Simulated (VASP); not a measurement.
# Al3Ru2 (I4/mmm) in VASP: a series of runs

Al3Ru2 is run at these levels: PBEsol; tasks: single point.

Everything below comes from runs of VASP 6.6.1. Logs are shortened: lines on timing, memory, paths and dates and some standing lists are left out, and cuts for length are marked.

**1. The cell of the first run**

Symmetry: I4/mmm, No. 139, tetragonal system. Conventional cell: a = 3.078 Å, b = 3.078 Å, c = 14.286 Å, α = 90.00°, β = 90.00°, γ = 90.00°. Within 3.5 Å of Al (site symmetry 4/mmm) lie 8 Ru at 2.65 Å and 6 Al at 2.77 to 3.08 Å. Within 3.3 Å of Al (site symmetry 4mm) lie 5 Ru at 2.51 to 2.86 Å and 9 Al at 2.70 to 3.08 Å. Within 3.3 Å of Ru (site symmetry 4mm) lie 9 Al at 2.51 to 2.86 Å and 5 Ru at 3.02 to 3.08 Å.

**2. Single point, PBEsol**

INCAR reads:

```
SYSTEM = Al3Ru2
ALGO = Fast
EDIFF = 1E-6
ENCUT = 520
GGA = PS
ISIF = 2
ISMEAR = 0
LASPH = .True.
LCHARG = .False.
LREAL = .False.
LWAVE = .False.
NBANDS = 26
NELM = 80
PREC = Accurate
SIGMA = 0.1
```

KPOINTS reads:

```
k-points
0
Gamma
  16 16 16
  0 0 0
```

POSCAR reads:

```
Al3Ru2
1.0
   -1.5389008750      1.5389008750      7.1431020300
    1.5389008750     -1.5389008750      7.1431020300
    1.5389008750      1.5389008750     -7.1431020300
Al Ru
3 2
Direct
    0.0000000000      0.0000000000      0.0000000000
    0.8061846200      0.8061846200      0.0000000000
    0.1938153800      0.1938153800      0.0000000000
    0.6058685700      0.6058685700      0.0000000000
    0.3941314300      0.3941314300      0.0000000000
```

Potentials or basis: VASP PAW PBE potentials, release 64 (Al, Ru_pv).

Command:

```
> cat potpaw_PBE.64/Al/POTCAR potpaw_PBE.64/Ru_pv/POTCAR > POTCAR
> mpirun -np 1 vasp_std > vasp.out
```

OUTCAR:

```text
SYSTEM = Al3Ru2
   EDIFF = 1E-6
   ENCUT = 520
   GGA = PS
   ISIF = 2
   ISMEAR = 0
   LASPH = .True.
   LREAL = .False.
   NELM = 80
   PREC = Accurate

 ion  position               nearest neighbor table
   1  0.000  0.000  0.000-   5 2.65   4 2.65   4 2.65   4 2.65   4 2.65   5 2.65   5 2.65   5 2.65
                             2 2.77   3 2.77
   2  0.806  0.806  0.000-   5 2.51   5 2.51   5 2.51   5 2.51   3 2.70   3 2.70   3 2.70   3 2.70
                             1 2.77   4 2.86
   3  0.194  0.194  0.000-   4 2.51   4 2.51   4 2.51   4 2.51   2 2.70   2 2.70   2 2.70   2 2.70
                             1 2.77   5 2.86
   4  0.606  0.606  0.000-   3 2.51   3 2.51   3 2.51   3 2.51   1 2.65   1 2.65   1 2.65   1 2.65
                             2 2.86   5 3.02
   5  0.394  0.394  0.000-   2 2.51   2 2.51   2 2.51   2 2.51   1 2.65   1 2.65   1 2.65   1 2.65
                             3 2.86   4 3.02

  LATTYP: Found a body centered tetragonal cell.
 ALAT       =     3.0778017500
 C/A-ratio  =     4.6416907977

  Lattice vectors:

 A1 = (  -1.5389008750,   1.5389008750,   7.1431020300)
 A2 = (   1.5389008750,  -1.5389008750,   7.1431020300)
 A3 = (   1.5389008750,   1.5389008750,  -7.1431020300)

Analysis of symmetry for initial positions (statically):
=====================================================================
 Subroutine PRICEL returns:
 Original cell was already a primitive cell.

 Routine SETGRP: Setting up the symmetry group for a
 body centered tetragonal supercell.

 Subroutine GETGRP returns: Found 16 space group operations
 (whereof 16 operations were pure point group operations)
 out of a pool of 16 trial point group operations.

The static configuration has the point symmetry D_4h.

Analysis of symmetry for dynamics (positions and initial velocities):
=====================================================================
 Subroutine PRICEL returns:
 Original cell was already a primitive cell.

 Routine SETGRP: Setting up the symmetry group for a
 body centered tetragonal supercell.

 Subroutine GETGRP returns: Found 16 space group operations
 (whereof 16 operations were pure point group operations)
 out of a pool of 16 trial point group operations.

The dynamic configuration has the point symmetry D_4h.

 Subroutine INISYM returns: Found 16 space group operations
 (whereof 16 operations are pure point group operations),
 and found     1 'primitive' translations

----------------------------------------------------------------------------------------

                                     Primitive cell

  volume of cell :      67.6656

  direct lattice vectors                    reciprocal lattice vectors
    -1.538900875  1.538900875  7.143102030     0.000000000  0.324907217  0.069997600
     1.538900875 -1.538900875  7.143102030     0.324907217  0.000000000  0.069997600
     1.538900875  1.538900875 -7.143102030     0.324907217  0.324907217  0.000000000

  length of vectors
     7.467284541  7.467284541  7.467284541     0.332361796  0.332361796  0.459488192

  position of ions in fractional coordinates (direct lattice)
     0.000000000  0.000000000  0.000000000
     0.806184620  0.806184620  0.000000000
     0.193815380  0.193815380  0.000000000
     0.605868570  0.605868570  0.000000000
     0.394131430  0.394131430  0.000000000

  ion indices of the primitive-cell ions
   primitive index   ion index
                 1           1
                 2           2
                 3           3
                 4           4
                 5           5

----------------------------------------------------------------------------------------

 KPOINTS: k-points

Automatic generation of k-mesh.
 Grid dimensions read from file:
 generate k-points for:   16   16   16

 Generating k-lattice:

  Cartesian coordinates                     Fractional coordinates (reciprocal lattice)
     0.000000000  0.020306701  0.004374850     0.062500000  0.000000000  0.000000000
     0.020306701  0.000000000  0.004374850     0.000000000  0.062500000  0.000000000
     0.020306701  0.020306701  0.000000000     0.000000000  0.000000000  0.062500000

  Length of vectors
     0.020772612  0.020772612  0.028718012

  Shift w.r.t. Gamma in fractional coordinates (k-lattice)
     0.000000000  0.000000000  0.000000000

 Subroutine IBZKPT returns following result:
 ===========================================

 Found    349 irreducible k-points:

 Following reciprocal coordinates:
            Coordinates               Weight
  0.000000  0.000000  0.000000      1.000000
  0.062500  0.000000  0.000000      8.000000
  0.125000  0.000000  0.000000      8.000000
  0.187500  0.000000 -0.000000      8.000000
  0.250000  0.000000  0.000000      8.000000
  0.312500  0.000000  0.000000      8.000000
[... 16 lines left out ...]
 -0.125000  0.062500  0.000000     16.000000
 -0.062500  0.062500  0.000000      4.000000
 [... further k-points ...]
   k-points           NKPTS =    349   k-points in BZ     NKDIM =    349   number of bands    NBANDS=     26
   number of dos      NEDOS =    301   number of ions     NIONS =      5
   total plane-waves  NPLWV = 175616
   dimension x,y,z NGX =    56 NGY =   56 NGZ =   56
   dimension x,y,z NGXF=   112 NGYF=  112 NGZF=  112
   ions per type =               3   2
   NGX,Y,Z   is equivalent  to a cutoff of  12.47, 12.47, 12.47 a.u.
   NGXF,Y,Z  is equivalent  to a cutoff of  24.93, 24.93, 24.93 a.u.
 SYSTEM =  Al3Ru2
   PREC   = accura    normal or accurate (medium, high low for compatibility)
   ISTART =      0    job   : 0-new  1-cont  2-samecut
   ICHARG =      2    charge: 1-file 2-atom 10-const
   ISPIN  =      1    spin polarized calculation?
   LNONCOLLINEAR =      F non collinear calculations
   LSORBIT =      F    spin-orbit coupling
   LASPH  =      T    aspherical Exc in radial PAW
   ENCUT  =  520.0 eV  38.22 Ry    6.18 a.u.  13.88 13.88 13.88*2*pi/ulx,y,z
   NELM   =     80;   NELMIN=  2; NELMDL= -5     # of ELM steps
   EDIFF  = 0.1E-05   stopping-criterion for ELM
   LREAL  =      F    real-space projection
   EDIFFG = 0.1E-04   stopping-criterion for IOM
   NSW    =      0    number of steps for IOM
   IBRION =     -1    ionic relax: 0-MD 1-quasi-New 2-CG
   NFREE  =      0    steps in history (QN), initial steepest desc. (CG)
   ISIF   =      2    stress and relaxation
   ISYM   =      2    0-nonsym 1-usesym 2-fastsym
   POTIM  = 0.5000    time-step for ionic-motion
   TEBEG  =    0.0;   TEEND  =   0.0 temperature during run
   PSTRESS=    0.0 pullay stress
   NELECT =      37.0000    total number of electrons
   NUPDOWN=      -1.0000    fix difference up-down
   EMIN   =  10.00;   EMAX   =-10.00  energy-range for DOS
   EFERMI =   0.00;   METHOD = LEGACY
   ISMEAR =     0;   SIGMA  =   0.10  broadening in eV -4-tet -1-fermi 0-gaus
   EFERMI_NEDOS =   21; number of points for ismear=-14 and -15
   IALGO  =     68    algorithm
   IMIX   =      4    mixing-type and parameters
     AMIX     =   0.40;   BMIX     =  1.00
     AMIX_MAG =   1.60;   BMIX_MAG =  1.00
  volume/ion in A,a.u.               =      13.53        91.33
  Fermi-wavevector in a.u.,A,eV,Ry     =   1.338709  2.529792 24.383552  1.792140
  Thomas-Fermi vector in A             =   2.467158
   LORBIT       =      0    0 simple, 1 ext, 2 COOP (PROOUT), +10 PAW based schemes
   GGA     = PS    functional components
   LHFCALC =     F    Hartree Fock is set to
   AEXX    =    0.0000 exact exchange contribution
   IVDW    =     0    specifies the selected vdW correction
   LEPSILON=     F    determine dielectric tensor
   LRPA    =     F    only Hartree local field effects (RPA)
 non-spin polarized calculation
 RMM-DIIS sequential band-by-band and
 Gauss-broadening in eV      SIGMA  =   0.10
  energy-cutoff  :      520.00
  volume of cell :       67.67
 maximum number of plane-waves:      1846
   NGX = 27   NGY = 27   NGZ = 27

 number of electron      37.0000000 magnetization

 Free energy of the ion-electron system (eV)
  ---------------------------------------------------
  ext. energy  EPLUGINS =         0.00000000
  ---------------------------------------------------
  free energy    TOTEN  =       -35.98586767 eV

  energy without entropy =      -35.97968641  energy(sigma->0) =      -35.98277704

 E-fermi :  10.3862     XC(G=0): -12.2901

 val. band max:       10.3846206054   @ k =   0.2500   0.1875   0.0625
 cond. band min:      10.3867939638   @ k =   0.2500   0.2500   0.0000
 fundamental gap:      0.0021733584
 Fermi energy:        10.3861982537

 k-point     1 :       0.0000    0.0000    0.0000
  band No.  band energies     occupation
      1     -31.5108      2.00000
      2     -31.4480      2.00000
      3     -31.4480      2.00000
      4     -31.4402      2.00000
      5     -31.4402      2.00000
      6     -31.4171      2.00000
[... 18 lines left out ...]
     25      16.3785      0.00000
     26      16.5631      0.00000

 k-point     2 :       0.0625    0.0000    0.0000
  band No.  band energies     occupation
      1     -31.5100      2.00000
      2     -31.4541      2.00000
      3     -31.4475      2.00000
      4     -31.4462      2.00000
      5     -31.4397      2.00000
      6     -31.4165      2.00000
[... 18 lines left out ...]
     25      16.5647      0.00000
     26      17.0795      0.00000

 k-point     3 :       0.1250    0.0000    0.0000
  band No.  band energies     occupation
      1     -31.5080      2.00000
      2     -31.4714      2.00000
      3     -31.4631      2.00000
      4     -31.4461      2.00000
      5     -31.4382      2.00000
      6     -31.4150      2.00000
[... 572 lines left out ...]
 k-point    23 :      -0.1250    0.0625    0.0000
  band No.  band energies     occupation
      1     -31.5073      2.00000
      2     -31.4709      2.00000
      3     -31.4626      2.00000
      4     -31.4521      2.00000
      5     -31.4441      2.00000
      6     -31.4144      2.00000
[... 18 lines left out ...]
     25      16.5407      0.00000
     26      18.1319      0.00000

 k-point    24 :      -0.0625    0.0625    0.0000
  band No.  band energies     occupation
      1     -31.5094      2.00000
      2     -31.4539      2.00000
      3     -31.4533      2.00000
      4     -31.4458      2.00000
      5     -31.4454      2.00000
      6     -31.4159      2.00000
[... 18 lines left out ...]
     25      16.1374      0.00000
     26      17.6203      0.00000

 [... further k-points ...]

------------------------ aborting loop because EDIFF is reached ----------------------------------------

  FORCE on cell =-STRESS in cart. coord.  units (eV):
  Direction    XX          YY          ZZ          XY          YZ          ZX
  --------------------------------------------------------------------------------------
  -------------------------------------------------------------------------------------
  Total       -0.2853104     -0.2853104     -0.4146459      0.0000000     -0.0000000      0.0000000
  in kB       -6.7555390     -6.7555390     -9.8179272      0.0000000     -0.0000000      0.0000000
  external PRESSURE =      -7.7763351 kB  Pullay stress =       0.0000000 kB

 VOLUME and BASIS-vectors are now :
 -----------------------------------------------------------------------------
  energy-cutoff  :      520.00
  volume of cell :       67.67
      direct lattice vectors                 reciprocal lattice vectors
    -1.538900875  1.538900875  7.143102030     0.000000000  0.324907217  0.069997600
     1.538900875 -1.538900875  7.143102030     0.324907217  0.000000000  0.069997600
     1.538900875  1.538900875 -7.143102030     0.324907217  0.324907217  0.000000000

 POSITION                                       TOTAL-FORCE (eV/Angst)
 -----------------------------------------------------------------------------------
      0.00000      0.00000      0.00000        -0.000000     -0.000000      0.000000
      0.00000      0.00000     11.51732        -0.000000     -0.000000      0.026237
      0.00000      0.00000      2.76889        -0.000000     -0.000000     -0.026237
      0.00000      0.00000      8.65556         0.000000      0.000000     -0.035141
      0.00000      0.00000      5.63064         0.000000      0.000000      0.035141
 -----------------------------------------------------------------------------------
    total drift:                                0.000000      0.000000     -0.000000

  FREE ENERGIE OF THE ION-ELECTRON SYSTEM (eV)
  ---------------------------------------------------
  free  energy   TOTEN  =       -35.9858676693 eV

  energy  without entropy=      -35.9796864128  energy(sigma->0) =      -35.98277704
```

It took 23 min on 1 thread of AMD EPYC 9R45 (Zen 5), shared host; peak memory 0.76 GiB.

Results:

* Free energy: -35.9859 eV
* Pressure: -0.8 GPa
* Largest force: 0.035 eV/Å
* Band gap on the k mesh: zero (an odd number of electrons rules out a gap without spin polarisation)

Forces on the atoms (eV/Å):
```
Al   0.000  0.000  0.000
Al   0.000  0.000  0.026
Al   0.000  0.000 -0.026
Ru   0.000  0.000 -0.035
Ru   0.000  0.000  0.035
```

Caveat: the PAW data sets were made with another functional, which shifts forces and pressure a little.

**3. Single point, PBEsol**

INCAR reads:

```
ALGO = Fast
EDIFF = 1E-6
ENCUT = 520
GGA = PS
ISIF = 2
ISMEAR = 0
LASPH = True
LCHARG = False
LREAL = False
LWAVE = False
NBANDS = 26
NELM = 80
PREC = Accurate
SIGMA = 0.1
```

KPOINTS reads:

```
k-points
0
Gamma
  24 24 24
```

POSCAR is that of step 2.

Potentials or basis: VASP PAW PBE potentials, release 64 (Al, Ru_pv).

Command:

```
> cat potpaw_PBE.64/Al/POTCAR potpaw_PBE.64/Ru_pv/POTCAR > POTCAR
> mpirun -np 1 vasp_std > vasp.out
```

OUTCAR:

```text
EDIFF = 1E-6
   ENCUT = 520
   GGA = PS
   ISIF = 2
   ISMEAR = 0
   LASPH = True
   LREAL = False
   NELM = 80
   PREC = Accurate

 ion  position               nearest neighbor table
   1  0.000  0.000  0.000-   5 2.65   4 2.65   4 2.65   4 2.65   4 2.65   5 2.65   5 2.65   5 2.65
                             2 2.77   3 2.77
   2  0.806  0.806  0.000-   5 2.51   5 2.51   5 2.51   5 2.51   3 2.70   3 2.70   3 2.70   3 2.70
                             1 2.77   4 2.86
   3  0.194  0.194  0.000-   4 2.51   4 2.51   4 2.51   4 2.51   2 2.70   2 2.70   2 2.70   2 2.70
[... 907 lines left out ...]
  -------------------------------------------------------------------------------------
  Total       -0.3096273     -0.3096273     -0.3934200      0.0000000      0.0000000      0.0000000
  in kB       -7.3313117     -7.3313117     -9.3153430      0.0000000      0.0000000      0.0000000
  external PRESSURE =      -7.9926555 kB  Pullay stress =       0.0000000 kB

 VOLUME and BASIS-vectors are now :
 -----------------------------------------------------------------------------
  energy-cutoff  :      520.00
  volume of cell :       67.67
      direct lattice vectors                 reciprocal lattice vectors
    -1.538900875  1.538900875  7.143102030     0.000000000  0.324907217  0.069997600
     1.538900875 -1.538900875  7.143102030     0.324907217  0.000000000  0.069997600
     1.538900875  1.538900875 -7.143102030     0.324907217  0.324907217  0.000000000

 POSITION                                       TOTAL-FORCE (eV/Angst)
 -----------------------------------------------------------------------------------
      0.00000      0.00000      0.00000         0.000000      0.000000      0.000000
      0.00000      0.00000     11.51732         0.000000      0.000000      0.011376
      0.00000      0.00000      2.76889        -0.000000     -0.000000     -0.011376
      0.00000      0.00000      8.65556        -0.000000     -0.000000     -0.051536
      0.00000      0.00000      5.63064         0.000000      0.000000      0.051536
 -----------------------------------------------------------------------------------
    total drift:                                0.000000      0.000000     -0.000000

  FREE ENERGIE OF THE ION-ELECTRON SYSTEM (eV)
  ---------------------------------------------------
  free  energy   TOTEN  =       -35.9837362490 eV

  energy  without entropy=      -35.9777691070  energy(sigma->0) =      -35.98075268
```

OSZICAR:

```text
N       E                     dE             d eps       ncg     rms          rms(c)
DAV:   1     0.293525845706E+03    0.29353E+03   -0.19949E+04 59644   0.134E+03
DAV:   2    -0.279182676359E+02   -0.32144E+03   -0.31222E+03 58516   0.379E+02
DAV:   3    -0.374613315436E+02   -0.95431E+01   -0.93445E+01 68818   0.634E+01
DAV:   4    -0.375760411142E+02   -0.11471E+00   -0.11447E+00 64292   0.668E+00
DAV:   5    -0.375782879919E+02   -0.22469E-02   -0.22467E-02 67626   0.987E-01    0.189E+01
RMM:   6    -0.364447997796E+02    0.11335E+01   -0.86695E+00 56035   0.183E+01    0.398E+00
RMM:   7    -0.360522349637E+02    0.39256E+00   -0.10094E+00 55685   0.681E+00    0.360E+00
RMM:   8    -0.359874130553E+02    0.64822E-01   -0.12816E-01 60134   0.218E+00    0.726E-01
RMM:   9    -0.359843904496E+02    0.30226E-02   -0.24145E-02 62406   0.778E-01    0.271E-01
RMM:  10    -0.359839681193E+02    0.42233E-03   -0.61005E-03 61640   0.534E-01    0.159E-01
RMM:  11    -0.359837334759E+02    0.23464E-03   -0.13028E-03 62695   0.259E-01    0.663E-02
RMM:  12    -0.359837329658E+02    0.51013E-06   -0.21569E-04 65417   0.104E-01    0.147E-02
RMM:  13    -0.359837356948E+02   -0.27291E-05   -0.78284E-05 64415   0.601E-02    0.342E-02
RMM:  14    -0.359837361792E+02   -0.48434E-06   -0.24464E-05 72541   0.306E-02    0.229E-02
RMM:  15    -0.359837362490E+02   -0.69801E-07   -0.36615E-06 48115   0.120E-02
   1 F= -.35983736E+02 E0= -.35980753E+02  d E =-.596714E-02
```

Wall time 2.4 h (1 thread of Oxide Virtual Turin-like, shared host); peak memory 1.6 GiB.

Results:

```
Free energy            : -35.9837 eV
Pressure               : -0.8 GPa
Largest force          : 0.052 eV/Å
Band gap on the k mesh : zero (an odd number of electrons rules out a gap without spin polarisation)
```

Forces in eV/Å, atoms in the order of the input:
```
Al   0.000  0.000  0.000
Al   0.000  0.000  0.011
Al   0.000  0.000 -0.011
Ru   0.000  0.000 -0.052
Ru   0.000  0.000  0.052
```

Caveat: the PAW data sets were made with another functional, which shifts forces and pressure a little.
